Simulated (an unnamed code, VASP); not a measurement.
**MoS2: VASP beside the unnamed code**

```
CELL_PARAMETERS angstrom
3.24380 0.00000 0.00000
-1.62190 2.80921 0.00000
0.00000 0.00000 11.22490
ATOMIC_POSITIONS crystal
Mo 0.66667 0.33333 0.25014
Mo 0.33333 0.66667 0.74986
S 0.33333 0.66667 0.37960
S 0.66667 0.33333 0.87931
S 0.33333 0.66667 0.12069
S 0.66667 0.33333 0.62040
```

Alike in both runs: task single point; functional PBE; dispersion D3(BJ); k mesh 12 × 12 × 4; occupations gaussian, width 0.05 eV; no spin polarisation.

|  | VASP | unnamed code |
| --- | --- | --- |
| version | VASP 6.6.1 | unnamed code |
| potentials or method | VASP PAW PBE potentials, release 64 (Mo_sv, S) | scalar-relativistic, plane waves, PAW |
| plane-wave cutoff (eV) | 520 | 420 |
| valence electrons in the cell | 52 | 52 |

```csv
,VASP,unnamed code,unnamed code less VASP
gap on the k mesh at the Fermi level (eV),none,none,-
pressure (GPa),3.9,4.1,+0.18
"traceless stress, the component that is largest in VASP (GPa)",13.05,13.08,+0.030
rms of the force components (eV/Å),0.693,0.703,+0.0098
```

Atom by atom the forces differ by 0.010 eV/Å (rms over components). A gap of «none» marks a metal or a gap that the smearing closes.

Time and hardware:

- unnamed code: 3.5 s of wall time on 4 threads of an Arm Neoverse V1, started by `dft run input.yaml --threads 4 --pin off --max-ram 8192MiB --backend cpu --events-out ev --progress --plain --runs-dir out`.

Each run was timed once on a host shared with other jobs, which can slow it. A run may also have computed things that aren't shown. The unnamed code was a development build.
